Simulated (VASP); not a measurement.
# S (R-3m) in VASP: single point with PBEsol

Aim: the single point of S with PBEsol.

Everything below comes from runs of VASP 6.6.1. Logs are shortened: lines on timing, memory, paths and dates and some standing lists are left out, and cuts for length are marked.

## 1. The cell of the first run

It takes space group R-3m (No. 166, trigonal). The conventional cell has a = 3.277 Å, b = 3.277 Å, c = 2.584 Å, α = 90.00°, β = 90.00°, γ = 120.00°. S (site symmetry -3m) has 14 S at 2.08 to 2.58 Å within 2.8 Å.

## 2. Single point, PBEsol

Contents of INCAR:

```
SYSTEM = S
PREC = Accurate
ENCUT = 500
EDIFF = 1E-6
ISMEAR = 1
SIGMA = 0.1
LREAL = .FALSE.
LASPH = .TRUE.
NELM = 120
ALGO = Normal
ISIF = 2
LWAVE = .FALSE.
LCHARG = .FALSE.
GGA = PS
NBANDS = 9
GGA_COMPAT = .FALSE.
```

Contents of KPOINTS:

```
Automatic mesh
0
G
  9 9 9
  0 0 0
```

Contents of POSCAR:

```
S
1.0
    1.6385000000      0.9459884161      0.8613333333
   -1.6385000000      0.9459884161      0.8613333333
    0.0000000000     -1.8919768321      0.8613333333
S
1
Direct
    0.0000000000      0.0000000000      0.0000000000
```

Potentials or basis: VASP PAW PBE potentials, release 64 (S).

Command:

```sh
cat potpaw_PBE.64/S/POTCAR > POTCAR
mpirun -np 1 vasp_std > vasp.out
```

OUTCAR:

```text
SYSTEM = S
   PREC = Accurate
   ENCUT = 500
   EDIFF = 1E-6
   ISMEAR = 1
   LREAL = .FALSE.
   LASPH = .TRUE.
   NELM = 120
   ISIF = 2
   GGA = PS

 ion  position               nearest neighbor table
   1  0.000  0.000  0.000-

  LATTYP: Found a trigonal (rhomboedric) cell.
 ALAT       =     2.0788149135
 COS(alpha) =    -0.2424852435

  Lattice vectors:

 A1 = (   1.6385000000,   0.9459884161,   0.8613333333)
 A2 = (  -1.6385000000,   0.9459884161,   0.8613333333)
 A3 = (   0.0000000000,  -1.8919768321,   0.8613333333)

Analysis of symmetry for initial positions (statically):
=====================================================================
 Subroutine PRICEL returns:
 Original cell was already a primitive cell.

 Routine SETGRP: Setting up the symmetry group for a
 trigonal (rhombohedral) supercell.

 Subroutine GETGRP returns: Found 12 space group operations
 (whereof 12 operations were pure point group operations)
 out of a pool of 12 trial point group operations.

The static configuration has the point symmetry D_3d.

Analysis of symmetry for dynamics (positions and initial velocities):
=====================================================================
 Subroutine PRICEL returns:
 Original cell was already a primitive cell.

 Routine SETGRP: Setting up the symmetry group for a
 trigonal (rhombohedral) supercell.

 Subroutine GETGRP returns: Found 12 space group operations
 (whereof 12 operations were pure point group operations)
 out of a pool of 12 trial point group operations.

The dynamic configuration has the point symmetry D_3d.

 Subroutine INISYM returns: Found 12 space group operations
 (whereof 12 operations are pure point group operations),
 and found     1 'primitive' translations

----------------------------------------------------------------------------------------

                                     Primitive cell

  volume of cell :       8.0104

  direct lattice vectors                    reciprocal lattice vectors
     1.638500000  0.945988416  0.861333333     0.305157156  0.176182566  0.386996904
    -1.638500000  0.945988416  0.861333333    -0.305157156  0.176182566  0.386996904
     0.000000000 -1.891976832  0.861333333     0.000000000 -0.352365132  0.386996904

  length of vectors
[... 79 lines left out ...]
   NELM   =    120;   NELMIN=  2; NELMDL= -5     # of ELM steps
   EDIFF  = 0.1E-05   stopping-criterion for ELM
   LREAL  =      F    real-space projection
   EDIFFG = 0.1E-04   stopping-criterion for IOM
   NSW    =      0    number of steps for IOM
   IBRION =     -1    ionic relax: 0-MD 1-quasi-New 2-CG
   NFREE  =      0    steps in history (QN), initial steepest desc. (CG)
   ISIF   =      2    stress and relaxation
   ISYM   =      2    0-nonsym 1-usesym 2-fastsym
   POTIM  = 0.5000    time-step for ionic-motion
   TEBEG  =    0.0;   TEEND  =   0.0 temperature during run
   PSTRESS=    0.0 pullay stress
   NELECT =       6.0000    total number of electrons
   NUPDOWN=      -1.0000    fix difference up-down
   EMIN   =  10.00;   EMAX   =-10.00  energy-range for DOS
   EFERMI =   0.00;   METHOD = LEGACY
   ISMEAR =     1;   SIGMA  =   0.10  broadening in eV -4-tet -1-fermi 0-gaus
   EFERMI_NEDOS =   21; number of points for ismear=-14 and -15
   IALGO  =     38    algorithm
   IMIX   =      4    mixing-type and parameters
     AMIX     =   0.40;   BMIX     =  1.00
     AMIX_MAG =   1.60;   BMIX_MAG =  1.00
  volume/ion in A,a.u.               =       8.01        54.06
  Fermi-wavevector in a.u.,A,eV,Ry     =   1.486758  2.809565 30.074995  2.210450
  Thomas-Fermi vector in A             =   2.600004
   LORBIT       =      0    0 simple, 1 ext, 2 COOP (PROOUT), +10 PAW based schemes
   GGA     = PS    functional components
   LHFCALC =     F    Hartree Fock is set to
   AEXX    =    0.0000 exact exchange contribution
   IVDW    =     0    specifies the selected vdW correction
   LEPSILON=     F    determine dielectric tensor
   LRPA    =     F    only Hartree local field effects (RPA)
 non-spin polarized calculation
 Methfessel and Paxton  Order N= 1 SIGMA  =   0.10
  energy-cutoff  :      500.00
  volume of cell :        8.01
 maximum number of plane-waves:       209
   NGX =  7   NGY =  7   NGZ =  7

 number of electron       5.9999998 magnetization

 Free energy of the ion-electron system (eV)
  ---------------------------------------------------
  ext. energy  EPLUGINS =         0.00000000
  ---------------------------------------------------
  free energy    TOTEN  =        -0.94848821 eV

  energy without entropy =       -0.94893731  energy(sigma->0) =       -0.94863791

 E-fermi :  21.0324     XC(G=0): -14.6022

 val. band max:       20.9253546602   @ k =   0.4444   0.1111   0.1111
 cond. band min:      21.1337370452   @ k =  -0.4444   0.3333   0.2222
 fundamental gap:      0.2083823850
 Fermi energy:        21.0323814614

 k-point     1 :       0.0000    0.0000    0.0000
  band No.  band energies     occupation
      1      -5.9765      2.00000
      2      25.9338      0.00000
      3      29.1192      0.00000
      4      29.1192      0.00000
      5      29.3080      0.00000
      6      29.3080      0.00000
      7      37.2865      0.00000
      8      43.6067      0.00000
      9      43.6067      0.00000
[... 265 lines left out ...]
 k-point    24 :       0.4444    0.4444    0.0000
  band No.  band energies     occupation
      1       6.6090      2.00000
      2       7.3266      2.00000
      3      13.5128      2.00000
      4      24.5528      0.00000
      5      28.5652      0.00000
      6      34.1982      0.00000
      7      40.7540      0.00000
      8      44.0512      0.00000
      9      48.1923      0.00000

 [... further k-points ...]

------------------------ aborting loop because EDIFF is reached ----------------------------------------

  FORCE on cell =-STRESS in cart. coord.  units (eV):
  Direction    XX          YY          ZZ          XY          YZ          ZX
  --------------------------------------------------------------------------------------
  -------------------------------------------------------------------------------------
  Total       11.0446954     11.0446954      9.4498212      0.0000000      0.0000000      0.0000000
  in kB     2209.0703999   2209.0703999   1890.0765869      0.0000000      0.0000001      0.0000000
  external PRESSURE =    2102.7391289 kB  Pullay stress =       0.0000000 kB

 VOLUME and BASIS-vectors are now :
 -----------------------------------------------------------------------------
  energy-cutoff  :      500.00
  volume of cell :        8.01
      direct lattice vectors                 reciprocal lattice vectors
     1.638500000  0.945988416  0.861333333     0.305157156  0.176182566  0.386996904
    -1.638500000  0.945988416  0.861333333    -0.305157156  0.176182566  0.386996904
     0.000000000 -1.891976832  0.861333333     0.000000000 -0.352365132  0.386996904

 POSITION                                       TOTAL-FORCE (eV/Angst)
 -----------------------------------------------------------------------------------
      0.00000      0.00000      0.00000        -0.000000     -0.000000      0.000000
 -----------------------------------------------------------------------------------
    total drift:                                0.000000      0.000000     -0.000000

  FREE ENERGIE OF THE ION-ELECTRON SYSTEM (eV)
  ---------------------------------------------------
  free  energy   TOTEN  =        -0.9484882148 eV

  energy  without entropy=       -0.9489373149  energy(sigma->0) =       -0.94863791
```

stdout:

```text
POSCAR found type information on POSCAR S
 POSCAR found :  1 types and       1 ions
 scaLAPACK will be used
 -----------------------------------------------------------------------------
|                                                                             |
|                                                                             |
|     You enforced a specific xc type in the INCAR file but a different       |
|     I HOPE YOU KNOW WHAT YOU ARE DOING!                                     |
|                                                                             |
 -----------------------------------------------------------------------------

 LDA part: xc-table for (Slater+PW92), standard interpolation
 POSCAR, INCAR and KPOINTS ok, starting setup
 FFT: planning ... GRIDC
 FFT: planning ... GRID_SOFT
 FFT: planning ... GRID
 WAVECAR not read
 entering main loop
```

It took 5.1 s on 1 thread of Intel Xeon 8259CL, shared host; peak memory 0.11 GiB.

What came out:

```
Free energy            : -0.9485 eV
Pressure               : 210.3 GPa
Band gap on the k mesh : zero (bands 3 and 4 overlap by 14.28 eV)
```

Caveat: the k points lie up to 0.37 Å⁻¹ apart, too coarse for converged energies and pressures of a metal; the PAW data sets were made with another functional, which shifts forces and pressure a little.

The gap in the log of VASP goes by the Fermi energy; the results here count the filled bands.